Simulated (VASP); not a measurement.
SiO2:

```
Si O
1.0
     4.18519    0.00000    0.00000
     0.00000    4.18519    0.00000
     0.00000    0.00000    2.66884
Si O
2 4
Direct
  0.50000 0.50000 0.50000
  0.00000 0.00000 0.00000
  0.19390 0.80610 0.50000
  0.80610 0.19390 0.50000
  0.30610 0.30610 0.00000
  0.69390 0.69390 0.00000
```

Base run:

* Program: VASP 6.6.1
* Functional: r2SCAN
* Potentials or basis: VASP PAW PBE potentials, release 64 (Si, O)
* Cutoff: 520 eV
* k mesh: 6 × 6 × 10
* Occupations: gaussian, width 0.01 eV
* Spin: no spin polarisation

Its results: band gap on the k mesh 6.51 eV; pressure 0.4 GPa; largest force 0.021 eV/Å.

The run is repeated on the same cell with these changes: functional from r2SCAN to PBE; occupations from gaussian, width 0.01 eV to fermi-dirac, width 0.02 eV. What comes out?

Band gap on the k mesh 5.54 eV; pressure 9.8 GPa; largest force 0.100 eV/Å.

Caveats: the PAW data sets were made with another functional, which shifts forces and pressure a little (at least some runs); the cell stands under pressure (at least some runs).

A k mesh can miss the band edges.

Wall times with 6 atoms in the input: PBE single point, 19 s; r2SCAN single point, 62 s. They ran on one MPI rank of Intel Xeon 6975P-C (Granite Rapids). Launch command: `mpirun -np 1 vasp_std > vasp.out`. Each time covers all that its run computed. The hosts were shared with other jobs, which can slow a run.
